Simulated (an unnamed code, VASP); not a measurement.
# One calculation of ZrS2, two programs

```xyz
3
Lattice="3.6778 0.0000 0.0000 -1.8389 3.1851 0.0000 0.0000 0.0000 29.6000" Properties=species:S:1:pos:R:3 pbc="T T T"
S     0.0000    2.1234    7.0096
S     1.8389    1.0617    9.8904
Zr    0.0000    0.0000    8.4500
```

Alike in both runs: functional r2SCAN; dispersion rVV10; k mesh 12 × 12 × 1; occupations gaussian, width 0.03 eV; no spin polarisation.

The unnamed code relaxed the structure, and its values are those at the end. VASP's run is a single point on that final structure, the one shown.

|  | VASP | unnamed code |
| --- | --- | --- |
| version | VASP 6.6.1 | unnamed code |
| potentials or method | VASP PAW PBE potentials, release 64 (S, Zr_sv) | scalar-relativistic, plane waves, PAW |
| plane-wave cutoff (eV) | 440 | 500 |
| valence electrons in the cell | 24 | 24 |

```tsv
	VASP	unnamed code	unnamed code less VASP
gap on the k mesh at the Fermi level (eV)	1.53	1.53	+0.003
least direct gap on the mesh (eV)	2.03	2.02	-0.005
rms of the force components (eV/Å)	0.007	0.001	-0.0062
```

VASP's potentials were made for PBE, not for r2SCAN. The unnamed code's warnings: slab cell height set, structure snapped to symmetry, xc potential rough in thin density.

Run times:

|  | unnamed code | VASP |
| --- | --- | --- |
| wall time | 68 s | not given |
| run on | 4 threads | 1 core |
| processor | Intel Xeon Platinum 8259CL (Skylake/Cascade Lake) | Intel Xeon Platinum 8259CL (Skylake/Cascade Lake) |
| launch command | `dft run input.yaml --threads 4 --pin off --max-ram 10240MiB --backend cpu --events-out ev --progress --plain --runs-dir out` | `mpirun -np 1 vasp_std > vasp.out` |

Each run was timed once on a shared host, so it is rough. The unnamed code's time covers its whole relaxation, of 5 steps. The unnamed code was a development build.
